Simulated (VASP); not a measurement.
# Pd3ICl (Pm-3m) in VASP: relaxation of cell and atoms with PBE

Aim: the relaxation of cell and atoms of Pd3ICl with PBE.

Everything below comes from runs of VASP 6.6.1. Logs are shortened: lines on timing, memory, paths and dates and some standing lists are left out, and cuts for length are marked.

### 1 The cell of the first run

It takes space group Pm-3m (No. 221, cubic). The conventional cell has a = 5.064 Å, b = 5.064 Å, c = 5.064 Å, α = 90.00°, β = 90.00°, γ = 90.00°. Within 3.3 Å of Pd (site symmetry 4/mmm) lie 2 I at 2.53 Å. I (site symmetry m-3m) has 6 Pd at 2.53 Å within 3.3 Å. Within 4.7 Å of Cl (site symmetry m-3m) lie 12 Pd at 3.58 Å and 8 I at 4.39 Å.

The cell was generated, and may not be a known phase.

### 2 Relaxation of cell and atoms, PBE

The input, INCAR:

```
SYSTEM = Pd3ICl
PREC = Accurate
ENCUT = 600
EDIFF = 1E-6
ISMEAR = 0
SIGMA = 0.1
LREAL = .FALSE.
LASPH = .TRUE.
NELM = 100
ALGO = Normal
ISIF = 3
LWAVE = .FALSE.
LCHARG = .FALSE.
GGA = PE
IBRION = 2
NSW = 100
EDIFFG = -0.01
```

The input, KPOINTS:

```
regular mesh
0
G
  8 8 8
  0 0 0
```

The input, POSCAR:

```
Pd3ICl
1.0
    5.0640366660      0.0000000000      0.0000000000
    0.0000000000      5.0640366660      0.0000000000
    0.0000000000      0.0000000000      5.0640366660
Pd I Cl
3 1 1
Direct
    0.5000000000      0.5000000000      0.0000000000
    0.0000000000      0.5000000000      0.5000000000
    0.5000000000      0.0000000000      0.5000000000
    0.5000000000      0.5000000000      0.5000000000
    0.0000000000      0.0000000000      0.0000000000
```

Potentials or basis: VASP PAW PBE potentials, release 64 (Pd, I, Cl).

Command:

```
cat potpaw_PBE.64/Pd/POTCAR potpaw_PBE.64/I/POTCAR potpaw_PBE.64/Cl/POTCAR > POTCAR
mpirun -np 1 vasp_std > vasp.out
```

OUTCAR:

```text
SYSTEM = Pd3ICl
   PREC = Accurate
   ENCUT = 600
   EDIFF = 1E-6
   ISMEAR = 0
   LREAL = .FALSE.
   LASPH = .TRUE.
   NELM = 100
   ISIF = 3
   GGA = PE
   IBRION = 2
   NSW = 100
   EDIFFG = -0.01

 ion  position               nearest neighbor table
   1  0.500  0.500  0.000-   4 2.53   4 2.53
   2  0.000  0.500  0.500-   4 2.53   4 2.53
   3  0.500  0.000  0.500-   4 2.53   4 2.53
   4  0.500  0.500  0.500-   1 2.53   2 2.53   3 2.53   1 2.53   3 2.53   2 2.53
   5  0.000  0.000  0.000-

  LATTYP: Found a simple cubic cell.
 ALAT       =     5.0640366660

  Lattice vectors:

 A1 = (   5.0640366660,   0.0000000000,   0.0000000000)
 A2 = (   0.0000000000,   5.0640366660,   0.0000000000)
 A3 = (   0.0000000000,   0.0000000000,   5.0640366660)

Analysis of symmetry for initial positions (statically):
=====================================================================
 Subroutine PRICEL returns:
 Original cell was already a primitive cell.

 Routine SETGRP: Setting up the symmetry group for a
 simple cubic supercell.

 Subroutine GETGRP returns: Found 48 space group operations
 (whereof 48 operations were pure point group operations)
 out of a pool of 48 trial point group operations.

The static configuration has the point symmetry O_h .

Analysis of symmetry for dynamics (positions and initial velocities):
=====================================================================
 Subroutine PRICEL returns:
 Original cell was already a primitive cell.

 Routine SETGRP: Setting up the symmetry group for a
 simple cubic supercell.

 Subroutine GETGRP returns: Found 48 space group operations
 (whereof 48 operations were pure point group operations)
 out of a pool of 48 trial point group operations.

The dynamic configuration has the point symmetry O_h .

 Subroutine INISYM returns: Found 48 space group operations
 (whereof 48 operations are pure point group operations),
 and found     1 'primitive' translations

----------------------------------------------------------------------------------------

                                     Primitive cell

  volume of cell :     129.8645

  direct lattice vectors                    reciprocal lattice vectors
     5.064036666  0.000000000  0.000000000     0.197470924  0.000000000  0.000000000
     0.000000000  5.064036666  0.000000000     0.000000000  0.197470924  0.000000000
     0.000000000  0.000000000  5.064036666     0.000000000  0.000000000  0.197470924

  length of vectors
     5.064036666  5.064036666  5.064036666     0.197470924  0.197470924  0.197470924

  position of ions in fractional coordinates (direct lattice)
     0.500000000  0.500000000  0.000000000
     0.000000000  0.500000000  0.500000000
     0.500000000  0.000000000  0.500000000
     0.500000000  0.500000000  0.500000000
     0.000000000  0.000000000  0.000000000

  ion indices of the primitive-cell ions
   primitive index   ion index
                 1           1
                 2           2
                 3           3
                 4           4
                 5           5

----------------------------------------------------------------------------------------

 KPOINTS: regular mesh

Automatic generation of k-mesh.
 Grid dimensions read from file:
 generate k-points for:    8    8    8

 Generating k-lattice:

  Cartesian coordinates                     Fractional coordinates (reciprocal lattice)
     0.024683866  0.000000000  0.000000000     0.125000000  0.000000000  0.000000000
     0.000000000  0.024683866  0.000000000     0.000000000  0.125000000  0.000000000
     0.000000000  0.000000000  0.024683866     0.000000000  0.000000000  0.125000000

  Length of vectors
     0.024683866  0.024683866  0.024683866

  Shift w.r.t. Gamma in fractional coordinates (k-lattice)
     0.000000000  0.000000000  0.000000000

 Subroutine IBZKPT returns following result:
 ===========================================

 Found     35 irreducible k-points:

 Following reciprocal coordinates:
            Coordinates               Weight
  0.000000  0.000000  0.000000      1.000000
  0.125000  0.000000  0.000000      6.000000
  0.250000  0.000000  0.000000      6.000000
  0.375000  0.000000  0.000000      6.000000
  0.500000  0.000000  0.000000      3.000000
  0.125000  0.125000  0.000000     12.000000
[... 16 lines left out ...]
  0.375000  0.375000  0.125000     24.000000
  0.500000  0.375000  0.125000     24.000000
 [... further k-points ...]
   k-points           NKPTS =     35   k-points in BZ     NKDIM =     35   number of bands    NBANDS=     26
   number of dos      NEDOS =    301   number of ions     NIONS =      5
   total plane-waves  NPLWV =  64000
   dimension x,y,z NGX =    40 NGY =   40 NGZ =   40
   dimension x,y,z NGXF=    80 NGYF=   80 NGZF=   80
   ions per type =               3   1   1
   NGX,Y,Z   is equivalent  to a cutoff of  13.13, 13.13, 13.13 a.u.
   NGXF,Y,Z  is equivalent  to a cutoff of  26.26, 26.26, 26.26 a.u.
 SYSTEM =  Pd3ICl
   PREC   = accura    normal or accurate (medium, high low for compatibility)
   ISTART =      0    job   : 0-new  1-cont  2-samecut
   ICHARG =      2    charge: 1-file 2-atom 10-const
   ISPIN  =      1    spin polarized calculation?
   LNONCOLLINEAR =      F non collinear calculations
   LSORBIT =      F    spin-orbit coupling
   LASPH  =      T    aspherical Exc in radial PAW
   ENCUT  =  600.0 eV  44.10 Ry    6.64 a.u.  10.11 10.11 10.11*2*pi/ulx,y,z
   NELM   =    100;   NELMIN=  2; NELMDL= -5     # of ELM steps
   EDIFF  = 0.1E-05   stopping-criterion for ELM
   LREAL  =      F    real-space projection
   EDIFFG = -.1E-01   stopping-criterion for IOM
   NSW    =    100    number of steps for IOM
   IBRION =      2    ionic relax: 0-MD 1-quasi-New 2-CG
   NFREE  =      1    steps in history (QN), initial steepest desc. (CG)
   ISIF   =      3    stress and relaxation
   ISYM   =      2    0-nonsym 1-usesym 2-fastsym
   POTIM  = 0.5000    time-step for ionic-motion
   TEBEG  =    0.0;   TEEND  =   0.0 temperature during run
   PSTRESS=    0.0 pullay stress
   NELECT =      44.0000    total number of electrons
   NUPDOWN=      -1.0000    fix difference up-down
   EMIN   =  10.00;   EMAX   =-10.00  energy-range for DOS
   EFERMI =   0.00;   METHOD = LEGACY
   ISMEAR =     0;   SIGMA  =   0.10  broadening in eV -4-tet -1-fermi 0-gaus
   EFERMI_NEDOS =   21; number of points for ismear=-14 and -15
   IALGO  =     38    algorithm
   IMIX   =      4    mixing-type and parameters
     AMIX     =   0.40;   BMIX     =  1.00
     AMIX_MAG =   1.60;   BMIX_MAG =  1.00
  volume/ion in A,a.u.               =      25.97       175.27
  Fermi-wavevector in a.u.,A,eV,Ry     =   1.141289  2.156723 17.722134  1.302540
  Thomas-Fermi vector in A             =   2.277989
   LORBIT       =      0    0 simple, 1 ext, 2 COOP (PROOUT), +10 PAW based schemes
   GGA     = PE    functional components
   LHFCALC =     F    Hartree Fock is set to
   AEXX    =    0.0000 exact exchange contribution
   IVDW    =     0    specifies the selected vdW correction
   LEPSILON=     F    determine dielectric tensor
   LRPA    =     F    only Hartree local field effects (RPA)
 conjugate gradient relaxation of ions
 non-spin polarized calculation
 Gauss-broadening in eV      SIGMA  =   0.10
  energy-cutoff  :      600.00
  volume of cell :      129.86
 maximum number of plane-waves:      4385
   NGX = 21   NGY = 21   NGZ = 21

--------------------------------------- Ionic step        1  -------------------------------------------

 number of electron      43.9999990 magnetization

 Free energy of the ion-electron system (eV)
  ---------------------------------------------------
  ext. energy  EPLUGINS =         0.00000000
  ---------------------------------------------------
  free energy    TOTEN  =       -16.35590058 eV

  energy without entropy =      -16.33134639  energy(sigma->0) =      -16.34362349

------------------------ aborting loop because EDIFF is reached ----------------------------------------

  FORCE on cell =-STRESS in cart. coord.  units (eV):
  Direction    XX          YY          ZZ          XY          YZ          ZX
  --------------------------------------------------------------------------------------
  -------------------------------------------------------------------------------------
  Total        0.0750418      0.0750418      0.0750418      0.0000000     -0.0000000      0.0000000
  in kB        0.9258137      0.9258137      0.9258137      0.0000000     -0.0000000      0.0000000
  external PRESSURE =       0.9258137 kB  Pullay stress =       0.0000000 kB

 VOLUME and BASIS-vectors are now :
 -----------------------------------------------------------------------------
  energy-cutoff  :      600.00
  volume of cell :      129.86
      direct lattice vectors                 reciprocal lattice vectors
     5.064036666  0.000000000  0.000000000     0.197470924  0.000000000  0.000000000
     0.000000000  5.064036666  0.000000000     0.000000000  0.197470924  0.000000000
     0.000000000  0.000000000  5.064036666     0.000000000  0.000000000  0.197470924

 POSITION                                       TOTAL-FORCE (eV/Angst)
 -----------------------------------------------------------------------------------
      2.53202      2.53202      0.00000         0.000000      0.000000      0.000000
      0.00000      2.53202      2.53202         0.000000      0.000000      0.000000
      2.53202      0.00000      2.53202         0.000000      0.000000      0.000000
      2.53202      2.53202      2.53202         0.000000      0.000000      0.000000
      0.00000      0.00000      0.00000         0.000000      0.000000      0.000000
 -----------------------------------------------------------------------------------
    total drift:                               -0.000000     -0.000000     -0.000000

  FREE ENERGIE OF THE ION-ELECTRON SYSTEM (eV)
  ---------------------------------------------------
  free  energy   TOTEN  =       -16.3559005817 eV

  energy  without entropy=      -16.3313463935  energy(sigma->0) =      -16.34362349

--------------------------------------- Ionic step        2  -------------------------------------------

 number of electron      43.9999990 magnetization

 Free energy of the ion-electron system (eV)
  ---------------------------------------------------
  ext. energy  EPLUGINS =         0.00000000
  ---------------------------------------------------
  free energy    TOTEN  =       -16.35594086 eV

  energy without entropy =      -16.33133450  energy(sigma->0) =      -16.34363768

 E-fermi :   3.8429     XC(G=0):  -9.4683

 val. band max:        3.8302434706   @ k =   0.3750   0.2500   0.2500
 cond. band min:       3.8486186311   @ k =   0.3750   0.2500   0.2500
 fundamental gap:      0.0183751604
 Fermi energy:         3.8428695380

 k-point     1 :       0.0000    0.0000    0.0000
  band No.  band energies     occupation
      1     -11.3512      2.00000
      2      -9.6484      2.00000
      3      -0.6730      2.00000
      4      -0.6730      2.00000
      5      -0.6730      2.00000
      6       1.1348      2.00000
[... 18 lines left out ...]
     25       6.8728      0.00000
     26       6.8728      0.00000

 k-point     2 :       0.1250    0.0000    0.0000
  band No.  band energies     occupation
      1     -11.3190      2.00000
      2      -9.6479      2.00000
      3      -1.1324      2.00000
      4      -0.7362      2.00000
      5      -0.7362      2.00000
      6       1.1414      2.00000
[... 18 lines left out ...]
     25       6.8961      0.00000
[... 608 lines left out ...]
     25       7.1427      0.00000
     26       9.0881      0.00000

 k-point    24 :       0.5000    0.3750    0.1250
  band No.  band energies     occupation
      1     -10.8789      2.00000
      2      -9.6354      2.00000
      3      -2.8770      2.00000
      4      -2.6911      2.00000
      5      -1.6015      2.00000
      6       1.2759      2.00000
[... 18 lines left out ...]
     25       6.8289      0.00000
     26       8.9636      0.00000

 [... further k-points ...]

------------------------ aborting loop because EDIFF is reached ----------------------------------------

  FORCE on cell =-STRESS in cart. coord.  units (eV):
  Direction    XX          YY          ZZ          XY          YZ          ZX
  --------------------------------------------------------------------------------------
  -------------------------------------------------------------------------------------
  Total       -0.0281275     -0.0281275     -0.0281275     -0.0000000     -0.0000000      0.0000000
  in kB       -0.3462641     -0.3462641     -0.3462641     -0.0000000     -0.0000000      0.0000000
  external PRESSURE =      -0.3462641 kB  Pullay stress =       0.0000000 kB

 VOLUME and BASIS-vectors are now :
 -----------------------------------------------------------------------------
  energy-cutoff  :      600.00
  volume of cell :      130.15
      direct lattice vectors                 reciprocal lattice vectors
     5.067703249  0.000000000  0.000000000     0.197328050 -0.000000000 -0.000000000
     0.000000000  5.067703249  0.000000000    -0.000000000  0.197328050  0.000000000
     0.000000000 -0.000000000  5.067703249    -0.000000000 -0.000000000  0.197328050

 POSITION                                       TOTAL-FORCE (eV/Angst)
 -----------------------------------------------------------------------------------
      2.53385      2.53385      0.00000         0.000000     -0.000000      0.000000
      0.00000      2.53385      2.53385        -0.000000      0.000000      0.000000
      2.53385      0.00000      2.53385        -0.000000      0.000000      0.000000
      2.53385      2.53385      2.53385         0.000000     -0.000000      0.000000
      0.00000      0.00000      0.00000         0.000000     -0.000000      0.000000
 -----------------------------------------------------------------------------------
    total drift:                               -0.000000     -0.000000     -0.000000

  FREE ENERGIE OF THE ION-ELECTRON SYSTEM (eV)
  ---------------------------------------------------
  free  energy   TOTEN  =       -16.3559408626 eV

  energy  without entropy=      -16.3313344998  energy(sigma->0) =      -16.34363768

 reached required accuracy - stopping structural energy minimisation
```

Run time: 2.7 min. Hardware: 1 thread of Intel Xeon Platinum 8259CL at 2.50GHz (Skylake/Cascade Lake), shared host; peak memory 0.35 GiB.

Results:

```yaml
Free_energy: -16.3559 eV
Relaxed_volume: 26.03 Å³/atom
Relaxed_cell: a = 5.068 Å, b = 5.068 Å, c = 5.068 Å, α = 90.00°, β = 90.00°, γ = 90.00°
Space_group_after_relaxing_to_0.1_Å: Pm-3m (No. 221)
Energy_gained_by_relaxing: 0.0 meV/atom
Ionic_steps: 2
Pressure_after_relaxing: 0.0 GPa
Band_gap_on_the_k_mesh: zero (bands 22 and 23 overlap by 1.08 eV)
```

Final structure:
```cif
data_structure
_symmetry_space_group_name_H-M 'P 1'
_symmetry_Int_Tables_number 1
_cell_length_a 5.0677
_cell_length_b 5.0677
_cell_length_c 5.0677
_cell_angle_alpha 90.000
_cell_angle_beta 90.000
_cell_angle_gamma 90.000
_cell_volume 130.15
loop_
_atom_site_label
_atom_site_type_symbol
_atom_site_fract_x
_atom_site_fract_y
_atom_site_fract_z
_atom_site_occupancy
Pd1 Pd 0.50000 0.50000 0.00000 1
Pd2 Pd 0.00000 0.50000 0.50000 1
Pd3 Pd 0.50000 0.00000 0.50000 1
I1 I 0.50000 0.50000 0.50000 1
Cl1 Cl 0.00000 0.00000 0.00000 1
```

Levels at points of the mesh, in eV from the Fermi level:
| k point | band 20 | band 21 | band 22 | band 23 | band 24 | band 25 | band 26 |
| --- | --- | --- | --- | --- | --- | --- | --- |
| (0.00, 0.00, 0.00) | -0.95 | -0.95 | -0.95 | -0.51 | 1.83 | 3.03 | 3.03 |
| (0.50, 0.00, 0.00) | -0.80 | -0.75 | -0.55 | -0.55 | 2.54 | 3.23 | 5.43 |
| (0.50, 0.50, 0.00) | -0.42 | -0.40 | 0.36 | 0.36 | 2.01 | 2.43 | 5.60 |
| (0.50, 0.50, 0.50) | -0.75 | 0.46 | 0.46 | 0.46 | 3.57 | 3.57 | 3.57 |

Caveat: spin-orbit coupling is left out, which moves the levels of the heavy elements.
